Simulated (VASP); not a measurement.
**MnAu: single point with r2SCAN**

MnAu:

```
Mn Au
1.0
     0.07269    3.28556    0.00735
     3.31625    0.07269   -0.02498
     1.72652    1.66969   -4.16260
Mn Au
1 1
Direct
  0.69040 0.71950 0.64479
  0.99179 0.04058 0.00812
```

```yaml
Program: VASP 6.6.1
Task: single point
Functional: r2SCAN
Potentials_or_basis: VASP PAW PBE potentials, release 64 (Mn_pv, Au)
Cutoff: 440 eV
k_mesh: 6 × 6 × 4, shifted
Occupations: fermi-dirac, width 0.0661 eV
Spin: no spin polarisation
Dipole_correction: no
Further_INCAR_settings: ALGO = Normal; EDIFF = 1e-06; NBANDS = 19
```

- Pressure: -20.8 GPa
- Largest force: 0.474 eV/Å
- Band gap on the k mesh: zero (bands 12 and 13 overlap by 0.45 eV)

Forces on the atoms (eV/Å):
```
Mn   0.029 -0.068 -0.468
Au  -0.029  0.068  0.468
```

Stress tensor (GPa, compression positive):
```
-20.95  -0.75   0.23
 -0.75 -21.12  -0.33
  0.23  -0.33 -20.21
```

Levels at points of the mesh, in eV from the Fermi level:
```tsv
k point	band 8	band 9	band 10	band 11	band 12	band 13	band 14	band 15	band 16	band 17
(0.08, 0.08, 0.12)	-3.82	-3.52	-1.26	-0.94	-0.22	-0.10	0.46	4.13	6.96	9.74
```

It took 3.4 min on 1 thread of Intel Xeon 8481C, on a shared host, peak memory 0.2 GiB.

Caveat: the k points lie up to 0.38 Å⁻¹ apart; the PAW data sets were made with another functional, which shifts forces and pressure a little; spin-orbit coupling is left out, which moves the levels of the heavy elements; the run has no spin polarisation. Spin polarisation is off, so any magnetic state and its effect on volume and gap are missing.
